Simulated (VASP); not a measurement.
# SnSe (Fm-3m) in VASP: a series of runs

Runs on SnSe. Level: LDA. Tasks: elastic constants, vibrations by perturbation theory.

Everything below comes from runs of VASP 6.6.1. Logs are shortened: lines on timing, memory, paths and dates and some standing lists are left out, and cuts for length are marked.

**1. The cell of the first run**

It takes space group Fm-3m (No. 225, cubic). Conventional cell: a = 5.805 Å, b = 5.805 Å, c = 5.805 Å, α = 90.00°, β = 90.00°, γ = 90.00°. Sn (site symmetry m-3m) has 6 Se at 2.90 Å within 3.8 Å. Se (site symmetry m-3m) has 6 Sn at 2.90 Å within 3.8 Å.

**2. Elastic constants, LDA**

INCAR

```
PREC     = Accurate       # precision mode
ENCUT    = 600            # plane-wave cutoff, eV
EDIFF    = 1E-8           # SCF threshold, eV
ISMEAR   = 0              # smearing method
SIGMA    = 0.01           # smearing width, eV
LREAL    = F              # projectors in reciprocal space
LASPH    = T              # aspherical terms in the spheres
NELM     = 60             # most SCF steps
ALGO     = Normal         # electronic algorithm
ISIF     = 3              # what is computed and relaxed
LWAVE    = F              # write WAVECAR
LCHARG   = F              # write CHGCAR
GGA      = CA             # functional
IBRION   = 6              # ionic algorithm
NFREE    = 2            
POTIM    = 0.015          # step
NSW      = 1              # ionic steps
```

KPOINTS

```
regular mesh
0
Gamma
  8 8 8
```

POSCAR

```
SnSe
1.0
    0.0000000000      2.9025647421      2.9025647421
    2.9025647421      0.0000000000      2.9025647421
    2.9025647421      2.9025647421      0.0000000000
Sn Se
1 1
Direct
    0.0000000000      0.0000000000      0.0000000000
    0.5000000000      0.5000000000      0.5000000000
```

Potentials or basis: VASP PAW LDA potentials, release 64 (Sn_d, Se).

The run is started by

```sh
> cat potpaw_LDA.64/Sn_d/POTCAR potpaw_LDA.64/Se/POTCAR > POTCAR
> mpirun -np 1 vasp_std > vasp.out
```

OUTCAR:

```text
PREC = Accurate
   ENCUT = 600
   EDIFF = 1E-8
   ISMEAR = 0
   LREAL = F
   LASPH = T
   NELM = 60
   ISIF = 3
   GGA = CA
   IBRION = 6
   NFREE = 2
   POTIM = 0.015
   NSW = 1

 ion  position               nearest neighbor table
   1  0.000  0.000  0.000-   2 2.90   2 2.90   2 2.90   2 2.90   2 2.90   2 2.90
   2  0.500  0.500  0.500-   1 2.90   1 2.90   1 2.90   1 2.90   1 2.90   1 2.90

  LATTYP: Found a face centered cubic cell.
 ALAT       =     5.8051294842

  Lattice vectors:

 A1 = (   0.0000000000,   2.9025647421,   2.9025647421)
 A2 = (   2.9025647421,   0.0000000000,   2.9025647421)
 A3 = (   2.9025647421,   2.9025647421,   0.0000000000)

Analysis of symmetry for initial positions (statically):
=====================================================================
 Subroutine PRICEL returns:
 Original cell was already a primitive cell.

 Routine SETGRP: Setting up the symmetry group for a
 face centered cubic supercell.

 Subroutine GETGRP returns: Found 48 space group operations
 (whereof 48 operations were pure point group operations)
 out of a pool of 48 trial point group operations.

The static configuration has the point symmetry O_h .

Analysis of symmetry for dynamics (positions and initial velocities):
=====================================================================
 Subroutine PRICEL returns:
 Original cell was already a primitive cell.

 Routine SETGRP: Setting up the symmetry group for a
 face centered cubic supercell.

 Subroutine GETGRP returns: Found 48 space group operations
 (whereof 48 operations were pure point group operations)
 out of a pool of 48 trial point group operations.

The dynamic configuration has the point symmetry O_h .

 Subroutine INISYM returns: Found 48 space group operations
 (whereof 48 operations are pure point group operations),
 and found     1 'primitive' translations

----------------------------------------------------------------------------------------

                                     Primitive cell

  volume of cell :      48.9075

  direct lattice vectors                    reciprocal lattice vectors
     0.000000000  2.902564742  2.902564742    -0.172261446  0.172261446  0.172261446
     2.902564742  0.000000000  2.902564742     0.172261446 -0.172261446  0.172261446
     2.902564742  2.902564742  0.000000000     0.172261446  0.172261446 -0.172261446

  length of vectors
     4.104846424  4.104846424  4.104846424     0.298365577  0.298365577  0.298365577

  position of ions in fractional coordinates (direct lattice)
     0.000000000  0.000000000  0.000000000
     0.500000000  0.500000000  0.500000000

  ion indices of the primitive-cell ions
   primitive index   ion index
                 1           1
                 2           2

----------------------------------------------------------------------------------------

 KPOINTS: regular mesh

Automatic generation of k-mesh.
 Grid dimensions read from file:
 generate k-points for:    8    8    8

 Generating k-lattice:

  Cartesian coordinates                     Fractional coordinates (reciprocal lattice)
    -0.021532681  0.021532681  0.021532681     0.125000000  0.000000000  0.000000000
     0.021532681 -0.021532681  0.021532681     0.000000000  0.125000000  0.000000000
     0.021532681  0.021532681 -0.021532681     0.000000000  0.000000000  0.125000000

[... 113 lines left out ...]
  -------------------------------------------------------------------------------------
  Total        0.9620398      0.9620398      0.9620398      0.0000000     -0.0000000     -0.0000000
  in kB       31.5157675     31.5157675     31.5157675      0.0000000     -0.0000000     -0.0000000
  external PRESSURE =      31.5157675 kB  Pullay stress =       0.0000000 kB
[... 89 lines left out ...]
  FREE ENERGIE OF THE ION-ELECTRON SYSTEM (eV)
  ---------------------------------------------------
  free  energy   TOTEN  =        -9.4659175512 eV

  energy  without entropy=       -9.4659175512  energy(sigma->0) =       -9.46591755

[... ionic steps 4 to 14 ...]

--------------------------------------- Ionic step       15  -------------------------------------------

 number of electron      20.0000002 magnetization

------------------------ aborting loop because EDIFF is reached ----------------------------------------
[... 67 lines left out ...]
--------------------------------------- Ionic step       17  -------------------------------------------

 number of electron      20.0000003 magnetization

 Free energy of the ion-electron system (eV)
  ---------------------------------------------------
  ext. energy  EPLUGINS =         0.00000000
  ---------------------------------------------------
  free energy    TOTEN  =        -9.48722513 eV

  energy without entropy =       -9.48722513  energy(sigma->0) =       -9.48722513

 E-fermi :   6.8069     XC(G=0): -10.3735

 val. band max:        6.6976427707   @ k =   0.0000  -0.2500   0.1250
 cond. band min:       7.3965556019   @ k =  -0.3750   0.1250   0.0000
 fundamental gap:      0.6989128312
 Fermi energy:         6.8069364985

 k-point     1 :       0.0000    0.0000    0.0000
  band No.  band energies     occupation
      1     -14.7917      2.00000
      2     -14.7917      2.00000
      3     -14.7842      2.00000
      4     -14.7841      2.00000
      5     -14.7841      2.00000
      6      -7.9452      2.00000
      7       1.9162      2.00000
      8       4.2270      2.00000
      9       4.2278      2.00000
     10       4.2278      2.00000
     11      11.3480      0.00000
     12      11.3480      0.00000
     13      11.3518      0.00000
     14      12.4545      0.00000
[... 377 lines left out ...]
      1     -14.8160      2.00000
      2     -14.7972      2.00000
      3     -14.7770      2.00000
      4     -14.7707      2.00000
      5     -14.7619      2.00000
      6      -6.5433      2.00000
      7      -1.5066      2.00000
      8       2.4581      2.00000
      9       3.0985      2.00000
     10       5.9618      2.00000
     11       7.6607      0.00000
     12       9.9968      0.00000
     13      11.0911      0.00000
     14      13.9730      0.00000

 [... further k-points ...]

------------------------ aborting loop because EDIFF is reached ----------------------------------------

  FORCE on cell =-STRESS in cart. coord.  units (eV):
  Direction    XX          YY          ZZ          XY          YZ          ZX
  --------------------------------------------------------------------------------------
  -------------------------------------------------------------------------------------
  Total        0.9674259      0.9644193      0.9644193     -0.0000000      0.0000000      0.0000000
  in kB       31.6922113     31.5937183     31.5937183     -0.0000000      0.0000000      0.0000000
  external PRESSURE =      31.6265493 kB  Pullay stress =       0.0000000 kB
[... 17 lines left out ...]
  FREE ENERGIE OF THE ION-ELECTRON SYSTEM (eV)
  ---------------------------------------------------
  free  energy   TOTEN  =        -9.4872251285 eV

  energy  without entropy=       -9.4872251285  energy(sigma->0) =       -9.48722513

 INTERNAL STRAIN TENSORS FROM STRAINED CELLS
 ============================================

 INTERNAL STRAIN TENSOR FOR ION    1 for displacements in x,y,z  (eV/Angst):
          X           Y           Z          XY          YZ          ZX
  --------------------------------------------------------------------------------
  x    -0.00000     0.00000     0.00000     0.00000     0.00000     0.00000
  y    -0.00000     0.00000    -0.00000    -0.00000    -0.00000     0.00000
  z     0.00000     0.00000     0.00000     0.00000    -0.00000    -0.00000

 INTERNAL STRAIN TENSORS FROM DISPLACED ATOMS
 ============================================

 INTERNAL STRAIN TENSOR FOR ION    1 for displacements in x,y,z  (eV/Angst):
          X           Y           Z          XY          YZ          ZX
  --------------------------------------------------------------------------------
  x     0.00000     0.00000     0.00000     0.00000     0.00000     0.00000
  y     0.00000     0.00000     0.00000     0.00000     0.00000     0.00000
  z     0.00000     0.00000     0.00000     0.00000     0.00000     0.00000

 INTERNAL STRAIN TENSOR FOR ION    2 for displacements in x,y,z  (eV/Angst):
          X           Y           Z          XY          YZ          ZX
  --------------------------------------------------------------------------------
  x     0.00000     0.00000     0.00000     0.00000     0.00000     0.00000
  y     0.00000     0.00000     0.00000     0.00000     0.00000     0.00000
  z     0.00000     0.00000     0.00000     0.00000     0.00000     0.00000

 Eigenvectors and eigenvalues of the dynamical matrix
 ----------------------------------------------------

   1 f  =    2.266466 THz    14.240626 2PiTHz   75.601169 cm-1     9.373346 meV
             X         Y         Z           dx          dy          dz
      0.000000  0.000000  0.000000    -0.632999   -0.022279    0.008132
      2.902565  2.902565  2.902565     0.773246    0.027215   -0.009933
[... 21 lines left out ...]
   6 f/i=    0.004156 THz     0.026114 2PiTHz    0.138638 cm-1     0.017189 meV
             X         Y         Z           dx          dy          dz
      0.000000  0.000000  0.000000    -0.132036    0.757412    0.087426
      2.902565  2.902565  2.902565    -0.108088    0.620037    0.071569

--------------------------------------------------------------------------------------------------------

 ELASTIC MODULI CONTR FROM IONIC RELAXATION (kBar)
 Direction    XX          YY          ZZ          XY          YZ          ZX
 --------------------------------------------------------------------------------
 XX           0.0000      0.0000      0.0000      0.0000      0.0000      0.0000
 YY           0.0000      0.0000      0.0000      0.0000      0.0000      0.0000
 ZZ           0.0000      0.0000      0.0000      0.0000      0.0000      0.0000
 XY           0.0000      0.0000      0.0000      0.0000      0.0000      0.0000
 YZ           0.0000      0.0000      0.0000      0.0000      0.0000      0.0000
 ZX           0.0000      0.0000      0.0000      0.0000      0.0000      0.0000
 --------------------------------------------------------------------------------

 TOTAL ELASTIC MODULI (kBar)
 Direction    XX          YY          ZZ          XY          YZ          ZX
 --------------------------------------------------------------------------------
 XX        1888.7281    122.6699    122.6699     -0.0000     -0.0000     -0.0000
 YY         122.6699   1888.7281    122.6699      0.0000      0.0000     -0.0000
 ZZ         122.6699    122.6699   1888.7281     -0.0000      0.0000     -0.0000
 XY          -0.0000      0.0000     -0.0000    185.5455      0.0000      0.0000
 YZ          -0.0000      0.0000      0.0000      0.0000    185.5455      0.0000
 ZX          -0.0000     -0.0000     -0.0000      0.0000      0.0000    185.5455
 --------------------------------------------------------------------------------
```

Run time: 5.5 min. Hardware: 1 thread of Intel Xeon 6975P-C (Granite Rapids), shared host; peak memory 0.34 GiB.

Results:

```yaml
Elastic_constants_C11_C12_C44: 192, 15, 19 GPa
Voigt_bulk_modulus: 74 GPa
Highest_phonon_frequency_at_Γ_LO-TO_splitting_left_out: 76 cm⁻¹
```

Phonon frequencies in cm⁻¹ (negative: imaginary):
```csv
q point,frequencies
"(0.000, 0.000, 0.000)",0 0 0 76 76 76
```

Elastic tensor in Voigt notation (GPa, in the Cartesian axes of the cell as first typed):
```
192  15  15   0   0   0
 15 192  15   0   0   0
 15  15 192   0   0   0
  0   0   0  19   0   0
  0   0   0   0  19   0
  0   0   0   0   0  19
```

Clamped-ion elastic tensor (GPa):
```
192  15  15   0   0   0
 15 192  15   0   0   0
 15  15 192   0   0   0
  0   0   0  19   0   0
  0   0   0   0  19   0
  0   0   0   0   0  19
```

Note on the elastic constants: the cell is under a pressure of 3.2 GPa, the mean of the first three numbers on OUTCAR's first "in kB" line. By the convention of its IBRION = 6 tables, VASP leaves the pressure out of the nine constants of the upper-left block (C11, C12, …, C33). The slopes of stress against strain, which give the moduli and decide stability, include it. So 3.2 GPa was added to those nine, and the others, such as C44, are unchanged. That makes C11 192 GPa in place of 189, and the Voigt bulk modulus 74 GPa in place of 71. The table in the OUTCAR excerpt is as VASP printed it.

Caveat: the cell is under stress, which shifts elastic constants; spin-orbit coupling is left out, which moves the levels of the heavy elements.

**3. Vibrations by perturbation theory, LDA**

This run uses another cell than the first one, of 22.78 Å³/atom.

INCAR

```
SYSTEM = SnSe
PREC = Accurate
ENCUT = 520
EDIFF = 1E-8
ISMEAR = 0
SIGMA = 0.01
LREAL = .FALSE.
LASPH = .TRUE.
NELM = 80
ALGO = Normal
ISIF = 2
LWAVE = .FALSE.
LCHARG = .TRUE.
NBANDS = 17
IBRION = 8
NSW = 1
```

KPOINTS

```
regular mesh
0
G
  12 12 12
  0 0 0
```

POSCAR

```
SnSe
1.0
    0.0000000000      2.8349289256      2.8349289256
    2.8349289256      0.0000000000      2.8349289256
    2.8349289256      2.8349289256      0.0000000000
Sn Se
1 1
Direct
    0.0000000000      0.0000000000      0.0000000000
    0.5000000000      0.5000000000      0.5000000000
```

Potentials or basis: VASP PAW LDA potentials, release 64 (Sn_d, Se).

The run is started by

```sh
> cat potpaw_LDA.64/Sn_d/POTCAR potpaw_LDA.64/Se/POTCAR > POTCAR
> mpirun -np 1 vasp_std > vasp.out
```

OUTCAR:

```text
SYSTEM = SnSe
   PREC = Accurate
   ENCUT = 520
   EDIFF = 1E-8
   ISMEAR = 0
   LREAL = .FALSE.
   LASPH = .TRUE.
   NELM = 80
   ISIF = 2
   IBRION = 8
   NSW = 1

 ion  position               nearest neighbor table
   1  0.000  0.000  0.000-   2 2.83   2 2.83   2 2.83   2 2.83   2 2.83   2 2.83
   2  0.500  0.500  0.500-   1 2.83   1 2.83   1 2.83   1 2.83   1 2.83   1 2.83

  LATTYP: Found a face centered cubic cell.
 ALAT       =     5.6698578512

  Lattice vectors:

 A1 = (   0.0000000000,   2.8349289256,   2.8349289256)
[... 735 lines left out ...]
               1X          1Y          1Z          2X          2Y          2Z
  1X    -1.904902    0.000000    0.000000    1.904902    0.000000    0.000000
  1Y     0.000000   -1.904902    0.000000    0.000000    1.904902    0.000000
  1Z     0.000000    0.000000   -1.904902    0.000000    0.000000    1.904902
  2X     1.912633    0.000000    0.000000   -1.912633    0.000000    0.000000
  2Y     0.000000    1.912633    0.000000    0.000000   -1.912633    0.000000
  2Z     0.000000    0.000000    1.912633    0.000000    0.000000   -1.912633

 Eigenvectors and eigenvalues of the dynamical matrix
 ----------------------------------------------------

   1 f  =    3.137177 THz    19.711464 2PiTHz  104.644959 cm-1    12.974315 meV
             X         Y         Z           dx          dy          dz
      0.000000  0.000000  0.000000    -0.000000    0.631255    0.000000
      2.834929  2.834929  2.834929     0.000000   -0.775576    0.000000
[... 21 lines left out ...]
   6 f/i=    0.003111 THz     0.019544 2PiTHz    0.103758 cm-1     0.012864 meV
             X         Y         Z           dx          dy          dz
      0.000000  0.000000  0.000000     0.040485   -0.399247   -0.663687
      2.834929  2.834929  2.834929     0.032952   -0.324954   -0.540187

--------------------------------------------------------------------------------------------------------

 ELASTIC MODULI CONTR FROM IONIC RELAXATION (kBar)
 Direction    XX          YY          ZZ          XY          YZ          ZX
 --------------------------------------------------------------------------------
 XX           0.0000      0.0000      0.0000      0.0000      0.0000      0.0000
 YY           0.0000      0.0000      0.0000      0.0000      0.0000      0.0000
 ZZ           0.0000      0.0000      0.0000      0.0000      0.0000      0.0000
 XY           0.0000      0.0000      0.0000      0.0000      0.0000      0.0000
 YZ           0.0000      0.0000      0.0000      0.0000      0.0000      0.0000
 ZX           0.0000      0.0000      0.0000      0.0000      0.0000      0.0000
 --------------------------------------------------------------------------------
```

stdout:

```text
POSCAR found type information on POSCAR SnSe
 POSCAR found :  2 types and       2 ions
 scaLAPACK will be used
 LDA part: xc-table for (Slater(with rela. corr.)+CA(PZ))
 , standard interpolation
 POSCAR, INCAR and KPOINTS ok, starting setup
 FFT: planning ... GRIDC
 FFT: planning ... GRID_SOFT
 FFT: planning ... GRID
 WAVECAR not read
 entering main loop
 Linear response reoptimize wavefunctions to high precision
 Linear response DOF=           2
 Linear response progress:
 first order change of Fermi-energy  -0.80230E-02
 force on displaced ion       1 direction 1 :  -1.905   0.000   0.000
 Linear response progress:
 first order change of Fermi-energy   0.97201E-02
 force on displaced ion       2 direction 1 :  -1.913   0.000   0.000
 Linear response finished
```

It took 3.1 min on 1 thread of Intel Xeon 6975P-C (Granite Rapids), shared host; peak memory 0.42 GiB.

What came out:

| Item | Value |
| --- | --- |
| Highest phonon frequency at Γ, LO-TO splitting left out | 105 cm⁻¹ |

Phonon frequencies in cm⁻¹ (negative: imaginary):
```csv
q point,frequencies
"(0.000, 0.000, 0.000)",0 0 0 105 105 105
```

Caveat: the cell stands under pressure or tension, which shifts response properties; spin-orbit coupling is left out, which moves the levels of the heavy elements.

(Continued in part 2 of 2.)
